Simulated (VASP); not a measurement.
Input of a VASP 6.6.1 run:

File INCAR:

```
SYSTEM = C3N4
  PREC = Accurate
  ENCUT = 520
  EDIFF = 1E-6
  ISMEAR = 0
  SIGMA = 0.02
  LREAL = .FALSE.
  LASPH = .TRUE.
  NELM = 60
  ALGO = Normal
  ISIF = 2
  LWAVE = .FALSE.
  LCHARG = .TRUE.
  GGA = PS
  LELF = .TRUE.
  LVHAR = .TRUE.
  NBANDS = 25
```

The input KPOINTS:

```
regular mesh
0
G
  6 6 6
  0 0 0
```

The input POSCAR:

```
C3N4
1.0
    2.3786075442      1.3732897060      3.5001918678
   -2.3786075442      1.3732897060      3.5001918678
    0.0000000000     -2.7465794119      3.5001918678
C N
3 4
Direct
    0.4902803346      0.4902803346      0.0188847455
    0.4902803346      0.0188847455      0.4902803346
    0.0188847455      0.4902803346      0.4902803346
    0.6603705134      0.1697061268      0.1697061268
    0.1697061268      0.1697061268      0.6603705134
    0.6657708185      0.6657708185      0.6657708185
    0.1697061268      0.6603705134      0.1697061268
```

Potentials or basis: VASP PAW PBE potentials, release 64 (C, N).

Command:

```bash
$ cat potpaw_PBE.64/C/POTCAR potpaw_PBE.64/N/POTCAR > POTCAR
$ mpirun -np 1 vasp_std > vasp.out
```

(1) What does it give for the band gap on the k mesh?

(2) What does it give for the pressure?

(3) What does it give for the largest force?

Answers

(1) 1.27 eV.

(2) 0.4 GPa.

(3) 0.096 eV/Å.

Caveat: the PAW data sets were made with another functional, which shifts forces and pressure a little.

Timing: the PBEsol single point behind this (7 atoms in its input) took 36 s of wall time on one MPI rank of AMD EPYC 9R45 (Zen 5). The host was shared, so the time is rough.
